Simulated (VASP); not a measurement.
Crystal: GaAs.

```xyz
2
Lattice="0.0000 2.8268 2.8268 2.8268 0.0000 2.8268 2.8268 2.8268 0.0000" Properties=species:S:1:pos:R:3 pbc="T T T"
Ga    0.0000    0.0000    0.0000
As    1.4134    1.4134    1.4134
```

- Program: VASP 6.6.1
- Task: relaxation of cell and atoms
- Functional: LDA
- Potentials or basis: VASP PAW LDA potentials, release 64 (Ga_d, As)
- Cutoff: 500 eV
- k mesh: 12 × 12 × 12
- Occupations: gaussian, width 0.01 eV
- Spin: no spin polarisation

At the start: pressure -1.6 GPa; volume 22.59 Å³/atom.

Task: How do energy, volume and symmetry change on relaxing?

Result: Over 3 steps the energy falls by 2.6 meV/atom and the volume is 22.08 Å³/atom (-2.2 %); space group F-43m (No. 216, to 0.1 Å) before and after.

The path:
```tsv
step	energy change (eV)	largest force (eV/Å)	pressure (GPa)	volume (Å³)
1	0.0000	0.0000	-1.60	45.18
2	-0.0041	0.0000	0.76	43.72
3	-0.0052	0.0000	0.01	44.17
```

Final structure:
```yaml
crystal:
  lattice:
    - [0.00000, 2.80559, 2.80559]
    - [2.80559, 0.00000, 2.80559]
    - [2.80559, 2.80559, 0.00000]
  atoms:
    - { symbol: Ga, position: [0.00000, 0.00000, 0.00000] }
    - { symbol: As, position: [0.25000, 0.25000, 0.25000] }
```

The LDA cell relaxation behind this (2 atoms in its input) took 79 s (wall time) on one MPI rank of Intel Xeon 8481C. The command was `mpirun -np 1 vasp_std > vasp.out`. The host was shared with other jobs, which can slow a run.
